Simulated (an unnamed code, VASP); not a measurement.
BN: VASP beside the unnamed code

```
CELL_PARAMETERS angstrom
2.56945 0.00000 0.00000
-1.28472 2.22521 0.00000
0.00000 0.00000 5.94519
ATOMIC_POSITIONS crystal
B 0.33333 0.66667 0.25000
B 0.66667 0.33333 0.75000
N 0.33333 0.66667 0.75000
N 0.66667 0.33333 0.25000
```

Alike in both runs: task single point; functional LDA; k mesh 12 × 12 × 4; occupations gaussian, width 0.05 eV; no spin polarisation.

```csv
,VASP,unnamed code
version,VASP 6.6.1,unnamed code
potentials or method,"VASP PAW LDA potentials, release 64 (B, N), cutoff 520 eV","scalar-relativistic, plane waves, PAW"
valence electrons in the cell,16,16
```

The unnamed code gave:

* gap on the k mesh at the Fermi level (eV): 3.81
* least direct gap on the mesh (eV): 4.02
* pressure (GPa): -21.5
* traceless stress, the component that is largest in VASP (GPa): 24.94

Problem. What did VASP give for the same quantities?

Solution. gap on the k mesh at the Fermi level (eV): 3.80; least direct gap on the mesh (eV): 4.01; pressure (GPa): -21.0; traceless stress, the component that is largest in VASP (GPa): 24.21.

LDA's correlation is that of Perdew and Zunger in VASP and of Perdew and Wang (1992) in the unnamed code.

Cost of the runs:

|  | VASP | unnamed code |
| --- | --- | --- |
| wall time | not given | 1.5 s |
| run on | 1 core | 1 thread |
| processor | Intel Xeon Platinum 8375C (Ice Lake) | Intel Xeon 6975P-C (Granite Rapids) |
| launch command | `mpirun -np 1 vasp_std > vasp.out` | `dft run input.yaml --threads 1 --pin off --max-ram 2048MiB --backend cpu --events-out ev --progress --plain --runs-dir out` |

Each run was timed once on a shared host, so it is rough. A run may also have computed things that aren't shown. The unnamed code was a development build.
